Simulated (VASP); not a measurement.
# HfO2 (Fm-3m) in VASP: single point with r2SCAN

Aim: the single point of HfO2 with r2SCAN.

Everything below comes from runs of VASP 6.6.1. Logs are shortened: lines on timing, memory, paths and dates and some standing lists are left out, and cuts for length are marked.

## Step 1: The cell of the first run

It takes space group Fm-3m (No. 225, cubic). The conventional cell has a = 5.064 Å, b = 5.064 Å, c = 5.064 Å, α = 90.00°, β = 90.00°, γ = 90.00°. Hf (site symmetry m-3m) has 8 O at 2.19 Å within 2.9 Å. Within 2.9 Å of O (site symmetry -43m) lie 4 Hf at 2.19 Å and 6 O at 2.53 Å.

## Step 2: Single point, r2SCAN

Contents of POSCAR:

```
HfO2
1.0
    0.0000000000      2.5321880000      2.5321880000
    2.5321880000      0.0000000000      2.5321880000
    2.5321880000      2.5321880000      0.0000000000
Hf O
1 2
Direct
    0.0000000000      0.0000000000      0.0000000000
    0.2500000000      0.2500000000      0.2500000000
    0.7500000000      0.7500000000      0.7500000000
```

Contents of INCAR.step1:

```
  PREC = Accurate
  ENCUT = 660
  ISMEAR = 0
  SIGMA = 0.0286
  LREAL = False
  LASPH = True
  NELM = 120
  NBANDS = 18
  GGA = PE
  ALGO = Normal
  EDIFF = 1E-5
  LWAVE = True
  LCHARG = False
  GGA_COMPAT = False
```

Contents of INCAR.step2:

```
  PREC = Accurate
  ENCUT = 660
  EDIFF = 1E-6
  ISMEAR = 0
  SIGMA = 0.0286
  LREAL = False
  LASPH = True
  NELM = 120
  ALGO = Normal
  ISIF = 2
  LWAVE = False
  LCHARG = True
  METAGGA = R2SCAN
  LMIXTAU = True
  LELF = True
  LVHAR = True
  NBANDS = 18
  ISTART = 1
  GGA_COMPAT = False
```

Contents of KPOINTS:

```
regular mesh
0
Gamma
  9 9 9
```

Potentials or basis: VASP PAW PBE potentials, release 64 (Hf_pv, O).

Started as:

```bash
$ cat potpaw_PBE.64/Hf_pv/POTCAR potpaw_PBE.64/O/POTCAR > POTCAR
$ cp INCAR.step1 INCAR
$ mpirun -np 1 vasp_std > vasp.out
$ cp INCAR.step2 INCAR
$ mpirun -np 1 vasp_std > vasp.out
```

OUTCAR:

```text
PREC = Accurate
   ENCUT = 660
   EDIFF = 1E-6
   ISMEAR = 0
   LREAL = False
   LASPH = True
   NELM = 120
   ISIF = 2
   METAGGA = R2SCAN
   ISTART = 1

 ion  position               nearest neighbor table
   1  0.000  0.000  0.000-   3 2.19   3 2.19   3 2.19   2 2.19   3 2.19   2 2.19   2 2.19   2 2.19

   2  0.250  0.250  0.250-   1 2.19   1 2.19   1 2.19   1 2.19
   3  0.750  0.750  0.750-   1 2.19   1 2.19   1 2.19   1 2.19

  LATTYP: Found a face centered cubic cell.
 ALAT       =     5.0643760000

  Lattice vectors:

 A1 = (   0.0000000000,   2.5321880000,   2.5321880000)
 A2 = (   2.5321880000,   0.0000000000,   2.5321880000)
 A3 = (   2.5321880000,   2.5321880000,   0.0000000000)

Analysis of symmetry for initial positions (statically):
=====================================================================
 Subroutine PRICEL returns:
 Original cell was already a primitive cell.

 Routine SETGRP: Setting up the symmetry group for a
 face centered cubic supercell.

 Subroutine GETGRP returns: Found 48 space group operations
 (whereof 48 operations were pure point group operations)
 out of a pool of 48 trial point group operations.

The static configuration has the point symmetry O_h .

Analysis of symmetry for dynamics (positions and initial velocities):
=====================================================================
 Subroutine PRICEL returns:
 Original cell was already a primitive cell.

 Routine SETGRP: Setting up the symmetry group for a
 face centered cubic supercell.

 Subroutine GETGRP returns: Found 48 space group operations
 (whereof 48 operations were pure point group operations)
 out of a pool of 48 trial point group operations.

The dynamic configuration has the point symmetry O_h .

 Subroutine INISYM returns: Found 48 space group operations
 (whereof 48 operations are pure point group operations),
 and found     1 'primitive' translations

----------------------------------------------------------------------------------------

                                     Primitive cell

  volume of cell :      32.4727

  direct lattice vectors                    reciprocal lattice vectors
     0.000000000  2.532188000  2.532188000    -0.197457693  0.197457693  0.197457693
     2.532188000  0.000000000  2.532188000     0.197457693 -0.197457693  0.197457693
     2.532188000  2.532188000  0.000000000     0.197457693  0.197457693 -0.197457693

  length of vectors
     3.581054612  3.581054612  3.581054612     0.342006756  0.342006756  0.342006756

  position of ions in fractional coordinates (direct lattice)
     0.000000000  0.000000000  0.000000000
     0.250000000  0.250000000  0.250000000
     0.750000000  0.750000000  0.750000000

  ion indices of the primitive-cell ions
   primitive index   ion index
                 1           1
                 2           2
                 3           3

----------------------------------------------------------------------------------------

 KPOINTS: regular mesh

Automatic generation of k-mesh.
 Grid dimensions read from file:
 generate k-points for:    9    9    9

 Generating k-lattice:

  Cartesian coordinates                     Fractional coordinates (reciprocal lattice)
    -0.021939744  0.021939744  0.021939744     0.111111111  0.000000000  0.000000000
     0.021939744 -0.021939744  0.021939744     0.000000000  0.111111111  0.000000000
     0.021939744  0.021939744 -0.021939744     0.000000000  0.000000000  0.111111111

  Length of vectors
     0.038000751  0.038000751  0.038000751

  Shift w.r.t. Gamma in fractional coordinates (k-lattice)
     0.000000000  0.000000000  0.000000000

 Subroutine IBZKPT returns following result:
 ===========================================

 Found     35 irreducible k-points:

 Following reciprocal coordinates:
            Coordinates               Weight
  0.000000  0.000000  0.000000      1.000000
  0.111111  0.000000  0.000000      8.000000
  0.222222  0.000000  0.000000      8.000000
  0.333333  0.000000  0.000000      8.000000
  0.444444  0.000000  0.000000      8.000000
  0.111111  0.111111  0.000000      6.000000
[... 16 lines left out ...]
 -0.333333  0.333333  0.000000     12.000000
  0.444444  0.444444  0.000000      6.000000
 [... further k-points ...]
   k-points           NKPTS =     35   k-points in BZ     NKDIM =     35   number of bands    NBANDS=     18
   number of dos      NEDOS =    301   number of ions     NIONS =      3
   total plane-waves  NPLWV =  27000
   dimension x,y,z NGX =    30 NGY =   30 NGZ =   30
   dimension x,y,z NGXF=    60 NGYF=   60 NGZF=   60
   ions per type =               1   2
   NGX,Y,Z   is equivalent  to a cutoff of  13.93, 13.93, 13.93 a.u.
   NGXF,Y,Z  is equivalent  to a cutoff of  27.85, 27.85, 27.85 a.u.
 SYSTEM =  unknown system
   PREC   = accura    normal or accurate (medium, high low for compatibility)
   ISTART =      1    job   : 0-new  1-cont  2-samecut
   ICHARG =      0    charge: 1-file 2-atom 10-const
   ISPIN  =      1    spin polarized calculation?
   LNONCOLLINEAR =      F non collinear calculations
   LSORBIT =      F    spin-orbit coupling
   LASPH  =      T    aspherical Exc in radial PAW
   ENCUT  =  660.0 eV  48.51 Ry    6.96 a.u.   7.50  7.50  7.50*2*pi/ulx,y,z
   NELM   =    120;   NELMIN=  2; NELMDL=  0     # of ELM steps
   EDIFF  = 0.1E-05   stopping-criterion for ELM
   LREAL  =      F    real-space projection
   EDIFFG = 0.1E-04   stopping-criterion for IOM
   NSW    =      0    number of steps for IOM
   IBRION =     -1    ionic relax: 0-MD 1-quasi-New 2-CG
   NFREE  =      0    steps in history (QN), initial steepest desc. (CG)
   ISIF   =      2    stress and relaxation
   ISYM   =      2    0-nonsym 1-usesym 2-fastsym
   POTIM  = 0.5000    time-step for ionic-motion
   TEBEG  =    0.0;   TEEND  =   0.0 temperature during run
   PSTRESS=    0.0 pullay stress
   NELECT =      22.0000    total number of electrons
   NUPDOWN=      -1.0000    fix difference up-down
   EMIN   =  10.00;   EMAX   =-10.00  energy-range for DOS
   EFERMI =   0.00;   METHOD = LEGACY
   ISMEAR =     0;   SIGMA  =   0.03  broadening in eV -4-tet -1-fermi 0-gaus
   EFERMI_NEDOS =   21; number of points for ismear=-14 and -15
   IALGO  =     38    algorithm
   IMIX   =      4    mixing-type and parameters
     AMIX     =   0.40;   BMIX     =  1.00
     AMIX_MAG =   1.60;   BMIX_MAG =  1.00
  volume/ion in A,a.u.               =      10.82        73.05
  Fermi-wavevector in a.u.,A,eV,Ry     =   1.437837  2.717119 28.128364  2.067376
  Thomas-Fermi vector in A             =   2.556871
   LORBIT       =      0    0 simple, 1 ext, 2 COOP (PROOUT), +10 PAW based schemes
   METAGGA = R2SCAN    functional components
   LHFCALC =     F    Hartree Fock is set to
   AEXX    =    0.0000 exact exchange contribution
   IVDW    =     0    specifies the selected vdW correction
   LEPSILON=     F    determine dielectric tensor
   LRPA    =     F    only Hartree local field effects (RPA)
 non-spin polarized calculation
 Gauss-broadening in eV      SIGMA  =   0.03
  energy-cutoff  :      660.00
  volume of cell :       32.47
 maximum number of plane-waves:      1272
 NGX is ok and might be reduce to    30
   NGX = 15   NGY = 15   NGZ = 15

 number of electron      21.9999997 magnetization

 Free energy of the ion-electron system (eV)
  ---------------------------------------------------
  ext. energy  EPLUGINS =         0.00000000
  ---------------------------------------------------
  free energy    TOTEN  =       -68.55732164 eV

  energy without entropy =      -68.55732164  energy(sigma->0) =      -68.55732164

 E-fermi :   4.0366     XC(G=0): -12.5967

 val. band max:        3.8802829829   @ k =  -0.4444   0.4444   0.0000
 cond. band min:       8.3020920501   @ k =   0.4444   0.4444   0.0000
 fundamental gap:      4.4218090672
 Fermi energy:         4.0365644095

 k-point     1 :       0.0000    0.0000    0.0000
  band No.  band energies     occupation
      1     -26.7057      2.00000
      2     -26.7057      2.00000
      3     -26.7057      2.00000
      4     -15.8125      2.00000
      5     -12.7958      2.00000
      6      -1.5260      2.00000
[... 10 lines left out ...]
     17      14.9761      0.00000
     18      16.6238      0.00000

 k-point     2 :       0.1111    0.0000    0.0000
  band No.  band energies     occupation
      1     -26.7620      2.00000
      2     -26.7115      2.00000
      3     -26.7115      2.00000
      4     -15.6450      2.00000
      5     -12.9310      2.00000
      6      -1.4036      2.00000
[... 10 lines left out ...]
     17      14.7507      0.00000
     18      16.6227      0.00000

 k-point     3 :       0.2222    0.0000    0.0000
  band No.  band energies     occupation
      1     -26.8996      2.00000
      2     -26.7264      2.00000
      3     -26.7264      2.00000
      4     -15.2275      2.00000
      5     -13.2299      2.00000
      6      -1.0853      2.00000
[... 10 lines left out ...]
     17      14.3080      0.00000
     18      16.6188      0.00000

 k-point     4 :       0.3333    0.0000    0.0000
  band No.  band energies     occupation
      1     -27.0486      2.00000
      2     -26.7432      2.00000
      3     -26.7432      2.00000
      4     -14.7987      2.00000
      5     -13.4643      2.00000
      6      -0.7152      2.00000
[... 375 lines left out ...]
      4     -14.0251      2.00000
      5     -13.7657      2.00000
      6      -1.9671      2.00000
[... 10 lines left out ...]
     17      16.6131      0.00000
     18      16.8264      0.00000

 k-point    23 :      -0.3333    0.3333    0.0000
  band No.  band energies     occupation
      1     -27.0259      2.00000
      2     -26.9924      2.00000
      3     -26.7894      2.00000
      4     -14.0536      2.00000
      5     -13.7707      2.00000
      6      -1.5658      2.00000
[... 10 lines left out ...]
     17      16.5242      0.00000
     18      16.6161      0.00000

 k-point    24 :       0.4444    0.4444    0.0000
  band No.  band energies     occupation
      1     -27.1730      2.00000
      2     -26.8248      2.00000
      3     -26.8248      2.00000
      4     -14.0518      2.00000
      5     -13.7359      2.00000
      6      -2.4753      2.00000
[... 10 lines left out ...]
     17      16.6060      0.00000
     18      16.7774      0.00000

 [... further k-points ...]

------------------------ aborting loop because EDIFF is reached ----------------------------------------

  FORCE on cell =-STRESS in cart. coord.  units (eV):
  Direction    XX          YY          ZZ          XY          YZ          ZX
  --------------------------------------------------------------------------------------
  -------------------------------------------------------------------------------------
  Total       -1.0584362     -1.0584362     -1.0584362     -0.0000000      0.0000000     -0.0000000
  in kB      -52.2224732    -52.2224732    -52.2224732     -0.0000000      0.0000000     -0.0000000
  external PRESSURE =     -52.2224732 kB  Pullay stress =       0.0000000 kB

 VOLUME and BASIS-vectors are now :
 -----------------------------------------------------------------------------
  energy-cutoff  :      660.00
  volume of cell :       32.47
      direct lattice vectors                 reciprocal lattice vectors
     0.000000000  2.532188000  2.532188000    -0.197457693  0.197457693  0.197457693
     2.532188000  0.000000000  2.532188000     0.197457693 -0.197457693  0.197457693
     2.532188000  2.532188000  0.000000000     0.197457693  0.197457693 -0.197457693

 POSITION                                       TOTAL-FORCE (eV/Angst)
 -----------------------------------------------------------------------------------
      0.00000      0.00000      0.00000        -0.000000      0.000000     -0.000000
      1.26609      1.26609      1.26609        -0.000000     -0.000000     -0.000000
      3.79828      3.79828      3.79828         0.000000      0.000000      0.000000
 -----------------------------------------------------------------------------------
    total drift:                                0.000000     -0.000000      0.000000

  FREE ENERGIE OF THE ION-ELECTRON SYSTEM (eV)
  ---------------------------------------------------
  free  energy   TOTEN  =       -68.5573216367 eV

  energy  without entropy=      -68.5573216367  energy(sigma->0) =      -68.55732164
```

Wall time 94 s (1 thread of Intel Xeon 8481C, shared host); peak memory 0.19 GiB.

Results:

```yaml
Free_energy: -68.5573 eV
Pressure: -5.2 GPa
Band_gap_on_the_k_mesh: 4.42 eV (least direct gap 4.53 eV)
```

Caveat: the cell stands under tension; the PAW data sets were made with another functional, which shifts forces and pressure a little; spin-orbit coupling is left out, which moves the levels of the heavy elements; an odd mesh through Γ misses points on the zone boundary, where band edges can lie.
